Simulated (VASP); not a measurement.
Cr: single point with RPBE

Crystal: Cr.

```xyz
1
Lattice="0.0000 1.8252 1.8252 1.8252 0.0000 1.8252 1.8252 1.8252 0.0000" Properties=species:S:1:pos:R:3 pbc="T T T"
Cr    0.0000    0.0000    0.0000
```

```yaml
Program: VASP 6.6.1
Task: single point
Functional: RPBE
Potentials_or_basis: VASP PAW PBE potentials, release 64 (Cr_pv)
Cutoff: 520 eV
k_mesh: 24 × 24 × 24
Occupations: fermi-dirac, width 0.1 eV
Spin: no spin polarisation
```

The pressure is -0.4 GPa and the band gap on the k mesh is zero (band 6 reaches 12.56 eV, above the bottom of band 7 at 9.72 eV).

Levels at points of the mesh, in eV from the Fermi level:
```tsv
k point	band 2	band 3	band 4	band 5	band 6	band 7	band 8	band 9	band 10	band 11
(0.00, 0.00, 0.00)	-42.50	-42.50	-7.45	-0.42	-0.42	-0.42	1.29	1.29	7.53	19.61
(0.50, 0.00, 0.00)	-42.60	-42.60	-3.82	-0.53	-0.53	0.74	2.43	2.43	7.51	9.10
(0.50, 0.50, 0.00)	-42.77	-42.77	-3.99	-3.18	2.41	2.73	2.73	3.57	7.52	12.04
```

It took 48 s on 1 thread of AMD EPYC 7R43 64-Core Processor (Zen 3) (shared host), peak memory 0.13 GiB.

Caveat: the PAW data sets were made with another functional, which shifts forces and pressure a little; the run has no spin polarisation. Spin polarisation is off, so any magnetic state and its effect on volume and gap are missing.
